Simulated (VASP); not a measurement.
**Fe: single point with RPBE**

Crystal: Fe.

```
CELL_PARAMETERS angstrom
2.22528 0.00000 0.00000
0.00000 2.22528 0.00000
0.00000 0.00000 2.22528
ATOMIC_POSITIONS crystal
Fe 0.00000 0.00000 0.00000
```

This cell differs from its parent crystal: volume scaled by 0.92.

```yaml
Program: VASP 6.6.1
Task: single point
Functional: RPBE
Potentials_or_basis: VASP PAW PBE potentials, release 64 (Fe)
Cutoff: 520 eV
k_mesh: 15 × 15 × 15
Occupations: fermi-dirac, width 0.1 eV
Spin: no spin polarisation
Dipole_correction: no
Further_INCAR_settings: ALGO = Normal; EDIFF = 1e-06; NBANDS = 10
```

```
Pressure               : 17.9 GPa
Band gap on the k mesh : zero (band 4 reaches 8.73 eV, above the bottom of band 5 at 5.82 eV)
```

Levels at points of the mesh, in eV from the Fermi level:
| k point | band 1 | band 2 | band 3 | band 4 | band 5 | band 6 | band 7 | band 8 |
| --- | --- | --- | --- | --- | --- | --- | --- | --- |
| (0.00, 0.00, 0.00) | -8.63 | -4.09 | -4.09 | 1.05 | 1.05 | 1.05 | 21.47 | 21.47 |

It took 6.9 s on 1 thread of Intel(R) Xeon(R) Platinum 8488C (Sapphire Rapids), on a shared host, peak memory 0.12 GiB.

Caveat: the PAW data sets were made with another functional, which shifts forces and pressure a little; the run has no spin polarisation. Spin polarisation is off, so any magnetic state and its effect on volume and gap are missing.
